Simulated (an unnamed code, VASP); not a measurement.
**Ir: VASP beside the unnamed code**

```xyz
1
Lattice="0.0000 1.9055 1.9055 1.9055 0.0000 1.9055 1.9055 1.9055 0.0000" Properties=species:S:1:pos:R:3 pbc="T T T"
Ir    0.0000    0.0000    0.0000
```

Alike in both runs: functional LDA; k mesh 18 × 18 × 18; occupations gaussian, width 0.1 eV; no spin polarisation.

The unnamed code relaxed the structure, and its values are those at the end. VASP's run is a single point on that final structure, the one shown.

|  | VASP | unnamed code |
| --- | --- | --- |
| version | VASP 6.6.1 | unnamed code |
| potentials or method | VASP PAW LDA potentials, release 64 (Ir), cutoff 520 eV | scalar-relativistic, plane waves, PAW |
| valence electrons in the cell | 9 | 17 |

VASP gave:

```
gap on the k mesh at the Fermi level (eV) : none
pressure (GPa)                            : 2.6
```

Problem. What did the unnamed code give for the same quantities?

Solution. gap on the k mesh at the Fermi level (eV): none; pressure (GPa): 0.0.

LDA's correlation is that of Perdew and Zunger in VASP and of Perdew and Wang (1992) in the unnamed code. A gap of «none» marks a metal or a gap that the smearing closes. VASP's potentials hold 9 valence electrons a cell and the unnamed code's 17, so a difference there can come from the potentials and not from the codes.

Neither program's run includes spin-orbit coupling.

Cost of the runs:

|  | VASP | unnamed code |
| --- | --- | --- |
| wall time | not given | 6.1 s |
| run on | 1 core | 4 threads |
| processor | Intel Xeon Platinum 8488C (Sapphire Rapids) | AMD EPYC 7R43 (Zen 3) |
| launch command | `mpirun -np 1 vasp_std > vasp.out` | `dft run input.yaml --threads 4 --pin off --max-ram 10240MiB --backend cpu --events-out ev --progress --plain --runs-dir out` |

Each run was timed once on a shared host, so it is rough. The unnamed code's time covers its whole relaxation, of 5 steps. The unnamed code was a development build. These times show the scale of the cost.
